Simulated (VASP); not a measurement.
# Si in VASP: single point with PBE

Aim: the single point of Si with PBE.

All numbers are computed with VASP 6.6.1; they aren't measurements. Logs are shortened: lines on timing, memory, paths and dates and some standing lists are left out, and cuts for length are marked.

### Step 1. The cell of the first run

The cell holds a slab with vacuum, 1 atom: a = 2.407 Å, b = 2.407 Å, c = 16.000 Å, α = 90.00°, β = 90.00°, γ = 90.00°.

### Step 2. Single point, PBE

File INCAR:

```
PREC = Accurate
ENCUT = 400
EDIFF = 1E-6
ISMEAR = -1
SIGMA = 0.05
LREAL = False
LASPH = True
NELM = 120
ALGO = Normal
ISIF = 2
LWAVE = False
LCHARG = True
LDIPOL = True
IDIPOL = 3
DIPOL = 0.5 0.5 0.500
GGA = PE
LELF = True
LVHAR = True
LVACPOTAV = True
EFIELD = -0.2
NBANDS = 8
GGA_COMPAT = False
NELMDL = -8
```

File KPOINTS:

```
Automatic mesh
0
Gamma
  17 17 1
```

File POSCAR:

```
Si
1.0
    2.4066861175      0.0000000000      0.0000000000
    0.0000000000      2.4066861175      0.0000000000
    0.0000000000      0.0000000000     16.0000000000
Si
1
Direct
    0.0000000000      0.0000000000      0.5000000000
```

Potentials or basis: VASP PAW PBE potentials, release 64 (Si).

Started as:

```
$ cat potpaw_PBE.64/Si/POTCAR > POTCAR
$ mpirun -np 1 vasp_std > vasp.out
```

OUTCAR:

```text
PREC = Accurate
   ENCUT = 400
   EDIFF = 1E-6
   ISMEAR = -1
   LREAL = False
   LASPH = True
   NELM = 120
   ISIF = 2
   GGA = PE
   NELMDL = -8

 ion  position               nearest neighbor table
   1  0.000  0.000  0.500-

  LATTYP: Found a simple tetragonal cell.
 ALAT       =     2.4066861175
 C/A-ratio  =     6.6481457152

  Lattice vectors:

 A1 = (   2.4066861175,   0.0000000000,   0.0000000000)
 A2 = (   0.0000000000,   2.4066861175,   0.0000000000)
 A3 = (   0.0000000000,   0.0000000000,  16.0000000000)

Analysis of symmetry for initial positions (statically):
=====================================================================
 Subroutine PRICEL returns:
 Original cell was already a primitive cell.

 Routine SETGRP: Setting up the symmetry group for a
 simple tetragonal supercell.

 Subroutine GETGRP returns: Found 16 space group operations
 (whereof 16 operations were pure point group operations)
 out of a pool of 16 trial point group operations.

The static configuration has the point symmetry D_4h.

Analysis of symmetry for dynamics (positions and initial velocities):
=====================================================================
 An external electric field (EFIELD) may reduce the allowed symmetry operations
 Subroutine PRICEL returns:
 Original cell was already a primitive cell.

 Routine SETGRP: Setting up the symmetry group for a
 simple tetragonal supercell.

 Subroutine GETGRP returns: Found  8 space group operations
 (whereof  8 operations were pure point group operations)
 out of a pool of 16 trial point group operations.

The dynamic configuration has the point symmetry C_4v.

 Subroutine INISYM returns: Found  8 space group operations
 (whereof  8 operations are pure point group operations),
 and found     1 'primitive' translations

----------------------------------------------------------------------------------------

                                     Primitive cell

  volume of cell :      92.6742

  direct lattice vectors                    reciprocal lattice vectors
     2.406686118  0.000000000  0.000000000     0.415509107  0.000000000  0.000000000
     0.000000000  2.406686118  0.000000000     0.000000000  0.415509107  0.000000000
     0.000000000  0.000000000 16.000000000     0.000000000  0.000000000  0.062500000

  length of vectors
     2.406686118  2.406686118 16.000000000     0.415509107  0.415509107  0.062500000

  position of ions in fractional coordinates (direct lattice)
     0.000000000  0.000000000  0.500000000

  ion indices of the primitive-cell ions
   primitive index   ion index
                 1           1

----------------------------------------------------------------------------------------

 KPOINTS: Automatic mesh

Automatic generation of k-mesh.
 Grid dimensions read from file:
 generate k-points for:   17   17    1

 Generating k-lattice:

  Cartesian coordinates                     Fractional coordinates (reciprocal lattice)
     0.024441712  0.000000000  0.000000000     0.058823529  0.000000000  0.000000000
     0.000000000  0.024441712  0.000000000     0.000000000  0.058823529  0.000000000
     0.000000000  0.000000000  0.062500000     0.000000000  0.000000000  1.000000000

  Length of vectors
     0.024441712  0.024441712  0.062500000

  Shift w.r.t. Gamma in fractional coordinates (k-lattice)
     0.000000000  0.000000000  0.000000000

 Subroutine IBZKPT returns following result:
 ===========================================

 Found     45 irreducible k-points:

 Following reciprocal coordinates:
            Coordinates               Weight
  0.000000  0.000000  0.000000      1.000000
  0.058824  0.000000  0.000000      4.000000
  0.117647  0.000000  0.000000      4.000000
  0.176471  0.000000  0.000000      4.000000
  0.235294  0.000000  0.000000      4.000000
  0.294118  0.000000  0.000000      4.000000
[... 16 lines left out ...]
  0.411765  0.117647  0.000000      8.000000
  0.470588  0.117647  0.000000      8.000000
 [... further k-points ...]
   k-points           NKPTS =     45   k-points in BZ     NKDIM =     45   number of bands    NBANDS=      8
   number of dos      NEDOS =    301   number of ions     NIONS =      1
   total plane-waves  NPLWV =  27648
   dimension x,y,z NGX =    16 NGY =   16 NGZ =  108
   dimension x,y,z NGXF=    32 NGYF=   32 NGZF=  216
   ions per type =               1
   NGX,Y,Z   is equivalent  to a cutoff of  11.05, 11.05, 11.22 a.u.
   NGXF,Y,Z  is equivalent  to a cutoff of  22.10, 22.10, 22.44 a.u.
 SYSTEM =  unknown system
   PREC   = accura    normal or accurate (medium, high low for compatibility)
   ISTART =      0    job   : 0-new  1-cont  2-samecut
   ICHARG =      2    charge: 1-file 2-atom 10-const
   ISPIN  =      1    spin polarized calculation?
   LNONCOLLINEAR =      F non collinear calculations
   LSORBIT =      F    spin-orbit coupling
   LASPH  =      T    aspherical Exc in radial PAW
   ENCUT  =  400.0 eV  29.40 Ry    5.42 a.u.   3.92  3.92 26.09*2*pi/ulx,y,z
   NELM   =    120;   NELMIN=  2; NELMDL= -8     # of ELM steps
   EDIFF  = 0.1E-05   stopping-criterion for ELM
   LREAL  =      F    real-space projection
   EDIFFG = 0.1E-04   stopping-criterion for IOM
   NSW    =      0    number of steps for IOM
   IBRION =     -1    ionic relax: 0-MD 1-quasi-New 2-CG
   NFREE  =      0    steps in history (QN), initial steepest desc. (CG)
   ISIF   =      2    stress and relaxation
   ISYM   =      2    0-nonsym 1-usesym 2-fastsym
   POTIM  = 0.5000    time-step for ionic-motion
   TEBEG  =    0.0;   TEEND  =   0.0 temperature during run
   PSTRESS=    0.0 pullay stress
   NELECT =       4.0000    total number of electrons
   NUPDOWN=      -1.0000    fix difference up-down
   EMIN   =  10.00;   EMAX   =-10.00  energy-range for DOS
   EFERMI =   0.00;   METHOD = LEGACY
   ISMEAR =    -1;   SIGMA  =   0.05  broadening in eV -4-tet -1-fermi 0-gaus
   EFERMI_NEDOS =   21; number of points for ismear=-14 and -15
   IALGO  =     38    algorithm
   IMIX   =      4    mixing-type and parameters
     AMIX     =   0.40;   BMIX     =  1.00
     AMIX_MAG =   1.60;   BMIX_MAG =  1.00
  volume/ion in A,a.u.               =      92.67       625.40
  Fermi-wavevector in a.u.,A,eV,Ry     =   0.574260  1.085194  4.486854  0.329774
  Thomas-Fermi vector in A             =   1.615876
   LORBIT       =      0    0 simple, 1 ext, 2 COOP (PROOUT), +10 PAW based schemes
   GGA     = PE    functional components
   LHFCALC =     F    Hartree Fock is set to
   AEXX    =    0.0000 exact exchange contribution
   IVDW    =     0    specifies the selected vdW correction
   LEPSILON=     F    determine dielectric tensor
   LRPA    =     F    only Hartree local field effects (RPA)
 non-spin polarized calculation
  energy-cutoff  :      400.00
  volume of cell :       92.67
 maximum number of plane-waves:      1724
 NGX is ok and might be reduce to    16
   NGX =  7   NGY =  7   NGZ = 53

 number of electron       3.9999999 magnetization

 dipolmoment           0.000000      0.000000     -0.020685 electrons x Angstroem

 Free energy of the ion-electron system (eV)
  ---------------------------------------------------
  ext. energy  EPLUGINS =         0.00000000
  ---------------------------------------------------
  free energy    TOTEN  =        -4.52280015 eV

  energy without entropy =       -4.51726772  energy(sigma->0) =       -4.52003393

 E-fermi :  -2.4489     XC(G=0):  -2.8073

 val. band max:       -2.4583195247   @ k =   0.3529   0.3529   0.0000
 cond. band min:      -2.4329338559   @ k =   0.3529   0.1176   0.0000
 fundamental gap:      0.0253856688
 Fermi energy:        -2.4488651120

 k-point     1 :       0.0000    0.0000    0.0000
  band No.  band energies     occupation
      1     -14.0237      2.00000
      2      -5.6426      2.00000
      3       0.5898      0.00000
      4       1.8469      0.00000
      5       2.5858      0.00000
      6       4.4209      0.00000
      7       4.7055      0.00000
      8       6.8972      0.00000

 k-point     2 :       0.0588    0.0000    0.0000
  band No.  band energies     occupation
      1     -13.9379      2.00000
      2      -5.5604      2.00000
      3       0.6759      0.00000
      4       1.9349      0.00000
      5       2.6747      0.00000
      6       4.4956      0.00000
      7       4.7938      0.00000
      8       5.7003      0.00000

 k-point     3 :       0.1176    0.0000    0.0000
  band No.  band energies     occupation
      1     -13.6808      2.00000
      2      -5.3141      2.00000
      3       0.9285      0.00000
      4       2.1940      0.00000
      5       2.9400      0.00000
      6       3.7178      0.00000
      7       4.8231      0.00000
      8       5.0597      0.00000

 k-point     4 :       0.1765    0.0000    0.0000
  band No.  band energies     occupation
      1     -13.2534      2.00000
      2      -4.9052      2.00000
      3       1.2007      0.00000
      4       1.8463      0.00000
      5       2.6797      0.00000
      6       3.3880      0.00000
      7       5.2437      0.00000
      8       5.5000      0.00000

 k-point     5 :       0.2353    0.0000    0.0000
  band No.  band energies     occupation
      1     -12.6578      2.00000
      2      -4.3367      2.00000
      3      -0.3601      0.00000
      4       2.0655      0.00000
      5       3.2841      0.00000
      6       4.0076      0.00000
      7       5.8564      0.00000
      8       6.1085      0.00000
[... 177 lines left out ...]
 k-point    22 :       0.3529    0.1176    0.0000
  band No.  band energies     occupation
      1     -10.6390      2.00000
      2      -3.7293      2.00000
      3      -2.4329      0.84202
      4       4.0899      0.00000
      5       5.0977      0.00000
      6       5.4917      0.00000
      7       6.2259      0.00000
      8       7.1007      0.00000

 k-point    23 :       0.4118    0.1176    0.0000
  band No.  band energies     occupation
      1      -9.5660      2.00000
      2      -5.3692      2.00000
      3      -1.4909      0.00000
      4       3.6416      0.00000
      5       5.1908      0.00000
      6       6.5328      0.00000
      7       7.3239      0.00000
      8       7.8862      0.00000

 k-point    24 :       0.4706    0.1176    0.0000
  band No.  band energies     occupation
      1      -8.3771      2.00000
      2      -6.8446      2.00000
      3      -0.6746      0.00000
      4       2.5071      0.00000
      5       6.3203      0.00000
      6       7.6436      0.00000
      7       8.1292      0.00000
      8       8.6741      0.00000

 [... further k-points ...]

------------------------ aborting loop because EDIFF is reached ----------------------------------------

  FORCE on cell =-STRESS in cart. coord.  units (eV):
  Direction    XX          YY          ZZ          XY          YZ          ZX
  --------------------------------------------------------------------------------------
  -------------------------------------------------------------------------------------
  Total       -0.0528861     -0.0528861     -0.0058503      0.0000000      0.0000000      0.0000000
  in kB       -0.9143097     -0.9143097     -0.1011412      0.0000000      0.0000000      0.0000000
  external PRESSURE =      -0.6432535 kB  Pullay stress =       0.0000000 kB

 VOLUME and BASIS-vectors are now :
 -----------------------------------------------------------------------------
  energy-cutoff  :      400.00
  volume of cell :       92.67
      direct lattice vectors                 reciprocal lattice vectors
     2.406686118  0.000000000  0.000000000     0.415509107  0.000000000  0.000000000
     0.000000000  2.406686118  0.000000000     0.000000000  0.415509107  0.000000000
     0.000000000  0.000000000 16.000000000     0.000000000  0.000000000  0.062500000

 POSITION                                       TOTAL-FORCE (eV/Angst)
 -----------------------------------------------------------------------------------
      0.00000      0.00000      8.00000         0.000000     -0.000000     -0.000005
 -----------------------------------------------------------------------------------
    total drift:                               -0.000000     -0.000000     -0.000005

  FREE ENERGIE OF THE ION-ELECTRON SYSTEM (eV)
  ---------------------------------------------------
  free  energy   TOTEN  =        -4.5228001469 eV

  energy  without entropy=       -4.5172677151  energy(sigma->0) =       -4.52003393
```

Wall time 27 s (1 thread of Intel Xeon 8481C, shared host); peak memory 0.17 GiB.

Results:

- Free energy: -4.5228 eV
- Band gap on the k mesh: zero (bands 2 and 3 overlap by 1.15 eV)

Levels at points of the mesh, in eV from the Fermi level:
```csv
k point,band 1,band 2,band 3,band 4,band 5
"(0.00, 0.00, 0.00)",-11.57,-3.19,3.04,4.30,5.03
```

The gap in the log of VASP goes by the Fermi energy; the results here count the filled bands.